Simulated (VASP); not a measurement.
Wanted: the native input for a VASP 6.6.1 run.

- Task: single point
- Functional: PBE
- Potentials or basis: VASP PAW PBE potentials, release 64 (Si, C)
- Cutoff: 520 eV
- k mesh: 5 × 4 × 1
- Occupations: gaussian, width 0.03 eV
- Spin: no spin polarisation
- Dipole correction: yes
- Further INCAR settings: ALGO = Normal; EDIFF = 1e-06; NBANDS = 71; NELMDL = -8

The structure of SiC lies in POSCAR:

```
SiC
1.0
    3.0969470689      0.0000000000      0.0000000000
    0.0000000000      4.3797444984      0.0000000000
    0.0000000000      0.0000000000     32.5816687516
Si C
13 13
Direct
    0.0000000000      0.0454444234      0.2226214647
    0.5000000000      0.4959662705      0.2607242330
    0.0000000000     -0.0006421184      0.3102682480
    0.5000000000      0.4966216430      0.3573447961
    0.0000000000     -0.0024940347      0.4049805411
    0.5000000000      0.4971790712      0.4524762940
    0.0000000000     -0.0026212006      0.5000001074
    0.5000000000      0.4971791114      0.5475239416
    0.0000000000     -0.0024941266      0.5950196920
    0.5000000000      0.4966215288      0.6426554361
    0.0000000000     -0.0006421829      0.6897319875
    0.5000000000      0.4959662006      0.7392760024
    0.0000000000      0.0454444718      0.7773787792
    0.5000000000      0.2398797236      0.2151848178
    1.0000000000      0.7403377668      0.2619564065
    0.5000000000      0.2493740985      0.3097793517
    0.0000000000      0.7465716240      0.3574462237
    0.5000000000      0.2473144070      0.4049740386
    0.0000000000      0.7471271206      0.4524681277
    0.5000000000      0.2472615233      0.5000001253
    0.0000000000      0.7471271071      0.5475320874
    0.5000000000      0.2473143544      0.5950262052
    0.0000000000      0.7465715871      0.6425540134
    0.5000000000      0.2493740380      0.6902208903
    0.0000000000      0.7403377693      0.7380438455
    0.5000000000      0.2398798229      0.7848154269
```

These files were run (other wordings do the same):

INCAR

```
SYSTEM = SiC
ALGO = Normal
DIPOL = 0.5 0.5 0.500
EDIFF = 1E-6
ENCUT = 520
GGA = PE
GGA_COMPAT = .FALSE.
IDIPOL = 3
ISIF = 2
ISMEAR = 0
LASPH = .TRUE.
LCHARG = .FALSE.
LDIPOL = .TRUE.
LREAL = .FALSE.
LWAVE = .FALSE.
NBANDS = 71
NELM = 120
NELMDL = -8
PREC = Accurate
SIGMA = 0.03
```

KPOINTS

```
k-points
0
G
  5 4 1
  0 0 0
```

Potentials or basis: VASP PAW PBE potentials, release 64 (Si, C).

Run with:

```bash
$ cat potpaw_PBE.64/Si/POTCAR potpaw_PBE.64/C/POTCAR > POTCAR
$ mpirun -np 1 vasp_std > vasp.out
```

It gave:

| Property | Result |
| --- | --- |
| Largest force | 0.035 eV/Å |
| Band gap on the k mesh | 0.95 eV (least direct gap 1.45 eV) |

It took 13 min on 1 thread of Oxide Virtual Turin-like Processor (shared host), peak memory 0.56 GiB.
